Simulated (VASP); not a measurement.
Input of a VASP 6.6.1 run:

Contents of INCAR:

```
PREC = Accurate ; ENCUT = 520
EDIFF = 1E-7 ; ISMEAR = 0
SIGMA = 0.05 ; LREAL = False
LASPH = True ; NELM = 100
ALGO = Fast ; ISIF = 2
LWAVE = False ; LCHARG = False
GGA = PE ; NBANDS = 12
```

KPOINTS

```
regular mesh
0
Gamma
  22 22 22
```

File POSCAR:

```
Cr
1.0
   -1.4428507987      1.4428507987      1.4428507987
    1.4428507987     -1.4428507987      1.4428507987
    1.4428507987      1.4428507987     -1.4428507987
Cr
1
Direct
    0.0000000000      0.0000000000      0.0000000000
```

Potentials or basis: VASP PAW PBE potentials, release 64 (Cr_pv).

Launch:

```console
$ cat potpaw_PBE.64/Cr_pv/POTCAR > POTCAR
$ mpirun -np 1 vasp_std > vasp.out
```

Predict the band gap on the k mesh.

zero (band 6 reaches 12.72 eV, above the bottom of band 7 at 9.55 eV).

Estimate the pressure.

-9.7 GPa.

Caveat: the run has no spin polarisation. Spin polarisation is off, so any magnetic state and its effect on volume and gap are missing.

Timing: the PBE single point behind this took 21 s of wall time on one MPI rank of Intel Xeon 6975P-C (Granite Rapids). The host was shared with other jobs, which can slow a run.
